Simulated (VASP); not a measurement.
# C3N4 (P6/mmm) in VASP: a series of runs

The runs below take C3N4 through single point, relaxation of cell and atoms, with PBE.

Program: VASP 6.6.1. These are calculated values, not measurements. Logs are shortened: lines on timing, memory, paths and dates and some standing lists are left out, and cuts for length are marked.

## 1. The cell of the first run

Symmetry: P6/mmm, No. 191, hexagonal system. The conventional cell has a = 3.364 Å, b = 3.364 Å, c = 8.426 Å, α = 90.00°, β = 90.00°, γ = 120.00°. C (site symmetry mmm) has 4 C at 1.68 Å within 2.2 Å. N (site symmetry 6mm) has 1 N at 1.21 Å within 1.6 Å. N (site symmetry -6m2) has 9 N at 1.94 to 2.03 Å within 2.6 Å.

The cell was generated, and may not be a known phase.

## 2. Single point, PBE

INCAR

```
SYSTEM = C3N4
PREC = Accurate ; ENCUT = 520
EDIFF = 1E-6 ; ISMEAR = 0
SIGMA = 0.1 ; LREAL = .FALSE.
LASPH = .TRUE. ; NELM = 100
ALGO = Normal ; ISIF = 2
LWAVE = .FALSE. ; LCHARG = .FALSE.
GGA = PE ; NBANDS = 25
```

KPOINTS

```
regular mesh
0
G
  12 12 6
  0 0 0
```

POSCAR

```
C3N4
1.0
    3.3639215124      0.0000000000      0.0000000000
   -1.6819607562      2.9132414860      0.0000000000
    0.0000000000      0.0000000000      8.4255271569
C N
3 4
Direct
    0.5000000000      0.0000000000      0.0000000000
    0.0000000000      0.5000000000      0.0000000000
    0.5000000000      0.5000000000      0.0000000000
    0.0000000000      0.0000000000      0.4279780107
    0.0000000000      0.0000000000      0.5720219893
    0.3333333333      0.6666666667      0.5000000000
    0.6666666667      0.3333333333      0.5000000000
```

Potentials or basis: VASP PAW PBE potentials, release 64 (C, N).

Run with:

```sh
cat potpaw_PBE.64/C/POTCAR potpaw_PBE.64/N/POTCAR > POTCAR
mpirun -np 1 vasp_std > vasp.out
```

OUTCAR:

```text
SYSTEM = C3N4
   PREC = Accurate
   ENCUT = 520
   EDIFF = 1E-6
   ISMEAR = 0
   LREAL = .FALSE.
   LASPH = .TRUE.
   NELM = 100
   ISIF = 2
   GGA = PE

 ion  position               nearest neighbor table
   1  0.500  0.000  0.000-   2 1.68   3 1.68   3 1.68   2 1.68
   2  0.000  0.500  0.000-   1 1.68   1 1.68   3 1.68   3 1.68
   3  0.500  0.500  0.000-   1 1.68   1 1.68   2 1.68   2 1.68
   4  0.000  0.000  0.428-   5 1.21
   5  0.000  0.000  0.572-   4 1.21
   6  0.333  0.667  0.500-
   7  0.667  0.333  0.500-

  LATTYP: Found a hexagonal cell.
 ALAT       =     3.3639215124
 C/A-ratio  =     2.5046741209

  Lattice vectors:

 A1 = (   3.3639215124,   0.0000000000,   0.0000000000)
 A2 = (  -1.6819607562,   2.9132414860,   0.0000000000)
 A3 = (   0.0000000000,   0.0000000000,   8.4255271569)

Analysis of symmetry for initial positions (statically):
=====================================================================
 Subroutine PRICEL returns:
 Original cell was already a primitive cell.

 Routine SETGRP: Setting up the symmetry group for a
 hexagonal supercell.

 Subroutine GETGRP returns: Found 24 space group operations
 (whereof 24 operations were pure point group operations)
 out of a pool of 24 trial point group operations.

The static configuration has the point symmetry D_6h.

Analysis of symmetry for dynamics (positions and initial velocities):
=====================================================================
 Subroutine PRICEL returns:
 Original cell was already a primitive cell.

 Routine SETGRP: Setting up the symmetry group for a
 hexagonal supercell.

 Subroutine GETGRP returns: Found 24 space group operations
 (whereof 24 operations were pure point group operations)
 out of a pool of 24 trial point group operations.

The dynamic configuration has the point symmetry D_6h.

 Subroutine INISYM returns: Found 24 space group operations
 (whereof 24 operations are pure point group operations),
 and found     1 'primitive' translations

[... 91 lines left out ...]
   ions per type =               3   4
   NGX,Y,Z   is equivalent  to a cutoff of  13.84, 13.84, 12.63 a.u.
   NGXF,Y,Z  is equivalent  to a cutoff of  27.68, 27.68, 25.26 a.u.
 SYSTEM =  C3N4
   PREC   = accura    normal or accurate (medium, high low for compatibility)
   ISTART =      0    job   : 0-new  1-cont  2-samecut
   ICHARG =      2    charge: 1-file 2-atom 10-const
   ISPIN  =      1    spin polarized calculation?
   LNONCOLLINEAR =      F non collinear calculations
   LSORBIT =      F    spin-orbit coupling
   LASPH  =      T    aspherical Exc in radial PAW
   ENCUT  =  520.0 eV  38.22 Ry    6.18 a.u.   6.25  6.25 15.67*2*pi/ulx,y,z
   NELM   =    100;   NELMIN=  2; NELMDL= -5     # of ELM steps
   EDIFF  = 0.1E-05   stopping-criterion for ELM
   LREAL  =      F    real-space projection
[... 7 lines left out ...]
   TEBEG  =    0.0;   TEEND  =   0.0 temperature during run
   PSTRESS=    0.0 pullay stress
   NELECT =      32.0000    total number of electrons
   NUPDOWN=      -1.0000    fix difference up-down
   EMIN   =  10.00;   EMAX   =-10.00  energy-range for DOS
   EFERMI =   0.00;   METHOD = LEGACY
   ISMEAR =     0;   SIGMA  =   0.10  broadening in eV -4-tet -1-fermi 0-gaus
   EFERMI_NEDOS =   21; number of points for ismear=-14 and -15
   IALGO  =     38    algorithm
   IMIX   =      4    mixing-type and parameters
     AMIX     =   0.40;   BMIX     =  1.00
     AMIX_MAG =   1.60;   BMIX_MAG =  1.00
  volume/ion in A,a.u.               =      11.80        79.60
  Fermi-wavevector in a.u.,A,eV,Ry     =   1.193580  2.255540 19.383325  1.424634
  Thomas-Fermi vector in A             =   2.329591
   LORBIT       =      0    0 simple, 1 ext, 2 COOP (PROOUT), +10 PAW based schemes
   GGA     = PE    functional components
   LHFCALC =     F    Hartree Fock is set to
   AEXX    =    0.0000 exact exchange contribution
   IVDW    =     0    specifies the selected vdW correction
   LEPSILON=     F    determine dielectric tensor
   LRPA    =     F    only Hartree local field effects (RPA)
 non-spin polarized calculation
 Gauss-broadening in eV      SIGMA  =   0.10
  energy-cutoff  :      520.00
  volume of cell :       82.57
 maximum number of plane-waves:      2251
 NGX is ok and might be reduce to    28
   NGX = 13   NGY = 13   NGZ = 31

 number of electron      31.9999996 magnetization

 Free energy of the ion-electron system (eV)
  ---------------------------------------------------
  ext. energy  EPLUGINS =         0.00000000
  ---------------------------------------------------
  free energy    TOTEN  =       -38.88074616 eV

  energy without entropy =      -38.86152820  energy(sigma->0) =      -38.87113718

 E-fermi :   1.4729     XC(G=0):  -9.0616

 val. band max:        1.4705009544   @ k =   0.3333   0.0000   0.3333
 cond. band min:       1.4731198534   @ k =   0.3333   0.0000   0.5000
 fundamental gap:      0.0026188990
 Fermi energy:         1.4728887702

 k-point     1 :       0.0000    0.0000    0.0000
  band No.  band energies     occupation
      1     -22.4285      2.00000
      2     -16.2744      2.00000
      3     -12.7022      2.00000
      4      -8.8346      2.00000
      5      -8.7659      2.00000
      6      -7.5026      2.00000
[... 661 lines left out ...]
     24       5.9490      0.00000
     25       8.8432      0.00000

 [... further k-points ...]

------------------------ aborting loop because EDIFF is reached ----------------------------------------

  FORCE on cell =-STRESS in cart. coord.  units (eV):
  Direction    XX          YY          ZZ          XY          YZ          ZX
  --------------------------------------------------------------------------------------
  -------------------------------------------------------------------------------------
  Total        0.0483012      0.0483012      0.4355528      0.0000000      0.0000000      0.0000000
  in kB        0.9372358      0.9372358      8.4514639      0.0000000      0.0000000      0.0000000
  external PRESSURE =       3.4419785 kB  Pullay stress =       0.0000000 kB

 VOLUME and BASIS-vectors are now :
 -----------------------------------------------------------------------------
  energy-cutoff  :      520.00
  volume of cell :       82.57
      direct lattice vectors                 reciprocal lattice vectors
     3.363921512  0.000000000  0.000000000     0.297272096  0.171630125  0.000000000
    -1.681960756  2.913241486  0.000000000     0.000000000  0.343260250  0.000000000
     0.000000000  0.000000000  8.425527157     0.000000000  0.000000000  0.118686936

 POSITION                                       TOTAL-FORCE (eV/Angst)
 -----------------------------------------------------------------------------------
      1.68196      0.00000      0.00000        -0.000000     -0.000000      0.000000
     -0.84098      1.45662      0.00000        -0.000000     -0.000000      0.000000
      0.84098      1.45662      0.00000        -0.000000     -0.000000      0.000000
      0.00000      0.00000      3.60594         0.000000     -0.000000     -0.430946
      0.00000      0.00000      4.81959        -0.000000      0.000000      0.430946
     -0.00000      1.94216      4.21276         0.000000     -0.000000      0.000000
      1.68196      0.97108      4.21276        -0.000000      0.000000      0.000000
 -----------------------------------------------------------------------------------
    total drift:                                0.000000     -0.000000      0.000000

  FREE ENERGIE OF THE ION-ELECTRON SYSTEM (eV)
  ---------------------------------------------------
  free  energy   TOTEN  =       -38.8807461648 eV

  energy  without entropy=      -38.8615282049  energy(sigma->0) =      -38.87113718
```

stdout:

```text
POSCAR found type information on POSCAR C N
 POSCAR found :  2 types and       7 ions
 scaLAPACK will be used
 LDA part: xc-table for (Slater+PW92), standard interpolation
 POSCAR, INCAR and KPOINTS ok, starting setup
 FFT: planning ... GRIDC
 FFT: planning ... GRID_SOFT
 FFT: planning ... GRID
 WAVECAR not read
 entering main loop
```

Wall time 87 s (1 thread of AMD EPYC 9R45 (Zen 5), shared host); peak memory 0.23 GiB.

Results:

* Free energy: -38.8807 eV
* Pressure: 0.3 GPa
* Largest force: 0.431 eV/Å
* Band gap on the k mesh: zero (bands 16 and 17 overlap by 1.64 eV)

Forces in eV/Å, atoms in the order of the input:
```
C    0.000  0.000  0.000
C    0.000  0.000  0.000
C    0.000  0.000  0.000
N    0.000  0.000 -0.431
N    0.000  0.000  0.431
N    0.000  0.000  0.000
N    0.000  0.000  0.000
```

Levels at points of the mesh, in eV from the Fermi level:
```csv
k point,band 12,band 13,band 14,band 15,band 16,band 17,band 18,band 19,band 20,band 21
"(0.00, 0.00, 0.00)",-4.42,-4.42,-4.39,-2.30,-2.30,-1.03,1.26,2.27,2.27,4.11
"(0.50, 0.00, 0.00)",-3.26,-2.46,-1.06,-0.50,-0.33,0.58,1.82,2.77,3.01,3.26
"(0.00, 0.00, 0.50)",-4.42,-4.42,-4.29,-2.30,-2.30,-1.03,1.26,2.27,2.27,4.11
"(0.50, 0.00, 0.50)",-3.31,-2.45,-1.06,-0.48,-0.34,0.58,1.83,2.77,3.01,3.26
```

Caveat: the standard files for N, O and F lose accuracy on very short bonds; this functional lacks dispersion, which binds layers or chains, so the pressure and a relaxed spacing across them are unreliable.

## 3. Relaxation of cell and atoms, PBE

This run uses another cell than the first one, of 11.67 Å³/atom.

INCAR

```
SYSTEM = C3N4
ALGO = Normal
EDIFF = 1E-7
EDIFFG = -0.01
ENCUT = 600
GGA = PE
IBRION = 2
ISIF = 3
ISMEAR = 0
LASPH = .True.
LCHARG = .False.
LREAL = .False.
LWAVE = .False.
NELM = 100
NSW = 100
PREC = Accurate
SIGMA = 0.1
```

KPOINTS

```
k-points
0
Gamma
  12 12 6
  0 0 0
```

POSCAR

```
C3N4
1.0
    3.3732361414      0.0000000000      0.0000000000
   -1.6866180707      2.9213081914      0.0000000000
    0.0000000000      0.0000000000      8.2932280274
C N
3 4
Direct
    0.5000000000      0.0000000000      0.0000000000
    0.0000000000      0.5000000000      0.0000000000
    0.5000000000      0.5000000000      0.0000000000
    0.0000000000      0.0000000000      0.4268817435
    0.0000000000      0.0000000000      0.5731182565
    0.3333333333      0.6666666667      0.5000000000
    0.6666666667      0.3333333333      0.5000000000
```

Potentials or basis: VASP PAW PBE potentials, release 64 (C, N).

Run with:

```sh
cat potpaw_PBE.64/C/POTCAR potpaw_PBE.64/N/POTCAR > POTCAR
mpirun -np 1 vasp_std > vasp.out
```

OUTCAR:

```text
SYSTEM = C3N4
   EDIFF = 1E-7
   EDIFFG = -0.01
   ENCUT = 600
   GGA = PE
   IBRION = 2
   ISIF = 3
   ISMEAR = 0
   LASPH = .True.
   LREAL = .False.
   NELM = 100
   NSW = 100
   PREC = Accurate

 ion  position               nearest neighbor table
   1  0.500  0.000  0.000-   2 1.69   3 1.69   3 1.69   2 1.69
   2  0.000  0.500  0.000-   1 1.69   1 1.69   3 1.69   3 1.69
   3  0.500  0.500  0.000-   1 1.69   1 1.69   2 1.69   2 1.69
   4  0.000  0.000  0.427-   5 1.21
   5  0.000  0.000  0.573-   4 1.21
   6  0.333  0.667  0.500-
   7  0.667  0.333  0.500-

  LATTYP: Found a hexagonal cell.
 ALAT       =     3.3732361414
 C/A-ratio  =     2.4585376415

  Lattice vectors:

 A1 = (   3.3732361414,   0.0000000000,   0.0000000000)
 A2 = (  -1.6866180707,   2.9213081914,   0.0000000000)
 A3 = (   0.0000000000,   0.0000000000,   8.2932280274)

Analysis of symmetry for initial positions (statically):
=====================================================================
 Subroutine PRICEL returns:
 Original cell was already a primitive cell.

 Routine SETGRP: Setting up the symmetry group for a
 hexagonal supercell.
[... 294 lines left out ...]
  FREE ENERGIE OF THE ION-ELECTRON SYSTEM (eV)
  ---------------------------------------------------
  free  energy   TOTEN  =       -38.8932826443 eV

  energy  without entropy=      -38.8736091527  energy(sigma->0) =      -38.88344590

[... ionic steps 4 to 19 ...]

--------------------------------------- Ionic step       20  -------------------------------------------

 number of electron      32.0000001 magnetization

------------------------ aborting loop because EDIFF is reached ----------------------------------------
[... 77 lines left out ...]
--------------------------------------- Ionic step       22  -------------------------------------------

 number of electron      32.0000001 magnetization

 Free energy of the ion-electron system (eV)
  ---------------------------------------------------
  ext. energy  EPLUGINS =         0.00000000
  ---------------------------------------------------
  free energy    TOTEN  =       -38.89710228 eV

  energy without entropy =      -38.87831098  energy(sigma->0) =      -38.88770663

 E-fermi :   1.9406     XC(G=0):  -9.4476

 val. band max:        1.9280999364   @ k =   0.2500   0.0833   0.0000
 cond. band min:       1.9660449205   @ k =   0.2500   0.2500   0.0000
 fundamental gap:      0.0379449841
 Fermi energy:         1.9406178239

 k-point     1 :       0.0000    0.0000    0.0000
  band No.  band energies     occupation
      1     -21.9182      2.00000
      2     -15.8260      2.00000
      3     -12.2062      2.00000
      4      -8.4600      2.00000
      5      -8.3174      2.00000
      6      -7.0426      2.00000
[... 541 lines left out ...]
     19       3.7735      0.00000
     20       4.3770      0.00000

 [... further k-points ...]

------------------------ aborting loop because EDIFF is reached ----------------------------------------

  FORCE on cell =-STRESS in cart. coord.  units (eV):
  Direction    XX          YY          ZZ          XY          YZ          ZX
  --------------------------------------------------------------------------------------
  -------------------------------------------------------------------------------------
  Total       -0.0222865     -0.0222865      0.0187544      0.0000000     -0.0000000      0.0000000
  in kB       -0.4588418     -0.4588418      0.3861208      0.0000000     -0.0000000      0.0000000
  external PRESSURE =      -0.1771876 kB  Pullay stress =       0.0000000 kB
[... 22 lines left out ...]
  FREE ENERGIE OF THE ION-ELECTRON SYSTEM (eV)
  ---------------------------------------------------
  free  energy   TOTEN  =       -38.8971022807 eV

  energy  without entropy=      -38.8783109802  energy(sigma->0) =      -38.88770663

 reached required accuracy - stopping structural energy minimisation
```

CONTCAR:

```text
C3N4
   1.00000000000000
     3.3615242316867184    0.0000000000000001    0.0000000000000000
    -1.6807621158433592    2.9111653800616373   -0.0000000000000000
    -0.0000000000000000   -0.0000000000000000    7.9521911046035623
  C               N
     3     4
Direct
     0.5000000000000000    0.0000000000000000    0.0000000000000000
     0.0000000000000000    0.5000000000000000    0.0000000000000000
     0.5000000000000000    0.5000000000000000    0.0000000000000000
     1.0000000000000000    1.0000000000000000    0.4232542815645130
     0.0000000000000000    0.0000000000000000    0.5767457184354873
     0.3333333332999970    0.6666666667000030    0.5000000000000000
     0.6666666667000030    0.3333333332999970    0.5000000000000000

  0.00000000E+00  0.00000000E+00  0.00000000E+00
  0.00000000E+00  0.00000000E+00  0.00000000E+00
  0.00000000E+00  0.00000000E+00  0.00000000E+00
  0.00000000E+00  0.00000000E+00  0.00000000E+00
  0.00000000E+00  0.00000000E+00  0.00000000E+00
  0.00000000E+00  0.00000000E+00  0.00000000E+00
  0.00000000E+00  0.00000000E+00  0.00000000E+00
```

Wall time 19 min (1 thread of AMD EPYC 9R45 (Zen 5), shared host); peak memory 0.27 GiB.

Results:

| Quantity | Value |
| --- | --- |
| Free energy | -38.8971 eV |
| Relaxed volume | 11.12 Å³/atom |
| Relaxed cell | a = 3.362 Å, b = 3.362 Å, c = 7.952 Å, α = 90.00°, β = 90.00°, γ = 120.00° |
| Space group after relaxing (to 0.1 Å) | P6/mmm (No. 191) |
| Energy gained by relaxing | 0.8 meV/atom |
| Ionic steps | 22 |
| Pressure after relaxing | 0.0 GPa |
| Largest force after relaxing | 0.006 eV/Å |
| Band gap on the k mesh | zero (bands 16 and 17 overlap by 1.69 eV) |

Forces in eV/Å, atoms in the order of the input:
```
C    0.000  0.000  0.000
C    0.000  0.000  0.000
C    0.000  0.000  0.000
N    0.000  0.000 -0.006
N    0.000  0.000  0.006
N    0.000  0.000  0.000
N    0.000  0.000  0.000
```

The path:
```
step  energy change (eV)  largest force (eV/Å)  pressure (GPa)  volume (Å³)
   1              0.0000                0.3394           -0.53        81.72
   2              0.0151                1.3446           -1.80        81.26
   3             -0.0020                0.1181           -0.89        81.61
   4             -0.0030                0.0601            0.45        80.81
   5             -0.0036                0.0056           -0.06        81.11
   6             -0.0036                0.0540           -0.01        81.08
   7             -0.0036                0.0548           -0.01        81.08
   8             -0.0036                0.0535           -0.02        81.07
   9             -0.0037                0.0502           -0.05        81.05
  10             -0.0038                0.0438           -0.10        81.01
  11             -0.0039                0.0309           -0.20        80.92
  12             -0.0039                0.0060           -0.39        80.75
  13             -0.0040                0.0065           -0.39        80.71
  14             -0.0041                0.0087           -0.39        80.59
  15             -0.0043                0.0133           -0.37        80.36
  16             -0.0048                0.0249           -0.34        79.89
  17             -0.0053                0.0564           -0.26        78.96
  18             -0.0050                0.1528           -0.02        77.10
  19             -0.0054                0.1078           -0.16        78.25
  20             -0.0054                0.1942           -0.37        77.77
  21             -0.0057                0.0317           -0.25        78.03
  22             -0.0058                0.0062           -0.02        77.82
```

Final structure:
```
CELL_PARAMETERS angstrom
3.36152 0.00000 0.00000
-1.68076 2.91117 0.00000
0.00000 0.00000 7.95219
ATOMIC_POSITIONS crystal
C 0.50000 0.00000 0.00000
C 0.00000 0.50000 0.00000
C 0.50000 0.50000 0.00000
N 0.00000 0.00000 0.42325
N 0.00000 0.00000 0.57675
N 0.33333 0.66667 0.50000
N 0.66667 0.33333 0.50000
```

Levels at points of the mesh, in eV from the Fermi level:
| k point | band 12 | band 13 | band 14 | band 15 | band 16 | band 17 | band 18 | band 19 | band 20 |
| --- | --- | --- | --- | --- | --- | --- | --- | --- | --- |
| (0.00, 0.00, 0.00) | -4.45 | -4.43 | -4.43 | -2.29 | -2.29 | -1.07 | 1.23 | 2.17 | 2.17 |
| (0.50, 0.00, 0.00) | -3.21 | -2.43 | -1.07 | -0.52 | -0.35 | 0.59 | 1.72 | 2.77 | 3.01 |
| (0.00, 0.00, 0.50) | -4.43 | -4.43 | -4.26 | -2.29 | -2.29 | -1.07 | 1.24 | 2.18 | 2.18 |
| (0.50, 0.00, 0.50) | -3.33 | -2.42 | -1.05 | -0.49 | -0.37 | 0.59 | 1.74 | 2.77 | 3.01 |

Caveat: the standard files for N, O and F lose accuracy on very short bonds; this functional lacks dispersion, which binds layers or chains, so the pressure and a relaxed spacing across them are unreliable.

(Continued in part 2 of 2.)

The gap in the log of VASP goes by the Fermi energy; the results here count the filled bands.